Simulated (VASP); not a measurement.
A run of VASP 6.6.1 is set up as follows.

Contents of INCAR:

```
SYSTEM = Fe
PREC = Accurate
ENCUT = 520
EDIFF = 1E-6
ISMEAR = -1
SIGMA = 0.05
LREAL = .False.
LASPH = .True.
NELM = 150
ALGO = Normal
ISIF = 2
LWAVE = .False.
LCHARG = .False.
ISPIN = 2
MAGMOM = 3
LORBIT = 11
LMAXMIX = 4
GGA = PS
IVDW = 13
NBANDS = 14
```

File KPOINTS:

```
regular mesh
0
Gamma
  13 13 13
  0 0 0
```

POSCAR

```
Fe
1.0
    0.0000000000      1.9601681666      1.9603652040
    1.3864758326      0.0000000000      1.9603652040
    1.3864758326      1.9601681666      0.0000000000
Fe
1
Direct
    0.0000000000      0.0000000000      0.0000000000
```

Potentials or basis: VASP PAW PBE potentials, release 64 (Fe).

Launch:

```console
$ cat potpaw_PBE.64/Fe/POTCAR > POTCAR
$ mpirun -np 1 vasp_std > vasp.out
```

Q: What does it give for the site moments?

A: Fe +2.03 μB.

Q: Estimate the dispersion energy per atom.

A: -0.216 eV.

Timing: the PBEsol+D4 single point behind this took 50 s of wall time on one MPI rank of Intel Xeon Platinum 8559C (Emerald Rapids). The host was shared, so the time is rough.
